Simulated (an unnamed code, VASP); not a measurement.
## One calculation of Mo, two programs

Contents of INCAR:

```
PREC = Accurate
ENCUT = 520
EDIFF = 1E-6
ISMEAR = 0
SIGMA = 0.15
LREAL = False
LASPH = True
NELM = 60
ALGO = Fast
ISIF = 2
LWAVE = False
LCHARG = True
GGA = PS
LELF = True
LVHAR = True
NBANDS = 13
```

KPOINTS

```
regular mesh
0
Gamma
  26 26 26
```

POSCAR

```
Mo
1.0
   -1.4864207557      1.4864207557      1.6037697628
    1.4864207557     -1.4864207557      1.6037697628
    1.4864207557      1.4864207557     -1.6037697628
Mo
1
Direct
    0.0000000000      0.0000000000      0.0000000000
```

Input for the unnamed code:

```yaml
crystal:
  lattice:
    - [-1.4864207557, 1.4864207557, 1.6037697628]
    - [1.4864207557, -1.4864207557, 1.6037697628]
    - [1.4864207557, 1.4864207557, -1.6037697628]
  atoms:
    - { symbol: Mo, position: [0.0, 0.0, 0.0] }
basis:
  ecutwfc: 420
kpoints:
  mp_grid: { grid: [26, 26, 26] }
hamiltonian:
  xc: pbesol
scf:
  occupations: { method: gaussian, width: 0.15 }
output:
  forces: true
  stress: true
  eigenvalues: true
```

Change from the starting cell: strain -0.050 along x and y, +0.025 along z, atoms carried along.

Alike in both runs: task single point; functional PBEsol; k mesh 26 × 26 × 26; occupations gaussian, width 0.15 eV; no spin polarisation.

|  | VASP | unnamed code |
| --- | --- | --- |
| version | VASP 6.6.1 | unnamed code |
| potentials or method | VASP PAW PBE potentials, release 64 (Mo_sv) | scalar-relativistic, plane waves, PAW |
| plane-wave cutoff (eV) | 520 | 420 |
| valence electrons in the cell | 14 | 14 |

The unnamed code gave:

| Quantity | Value |
| --- | --- |
| gap on the k mesh at the Fermi level (eV) | none |
| pressure (GPa) | 26.5 |
| traceless stress, the component that is largest in VASP (GPa) | -17.54 |

Problem. Estimate VASP's values.

Solution. gap on the k mesh at the Fermi level (eV): none; pressure (GPa): 27.3; traceless stress, the component that is largest in VASP (GPa): -17.53.

VASP's potentials were made for PBE, not for PBEsol. A gap of «none» marks a metal or a gap that the smearing closes.

Run times:

|  | unnamed code | VASP |
| --- | --- | --- |
| wall time | 6.1 s | not given |
| run on | 2 threads | 1 core |
| processor | Arm Neoverse V1 | Intel Xeon 8259CL |
| launch command | `dft run input.yaml --threads 2 --pin off --max-ram 5120MiB --backend cpu --events-out ev --progress --plain --runs-dir out` | `mpirun -np 1 vasp_std > vasp.out` |

Each time is that of a single run on a host shared with other jobs, which can slow it. A time includes anything else that the run computed. The unnamed code was a development build.
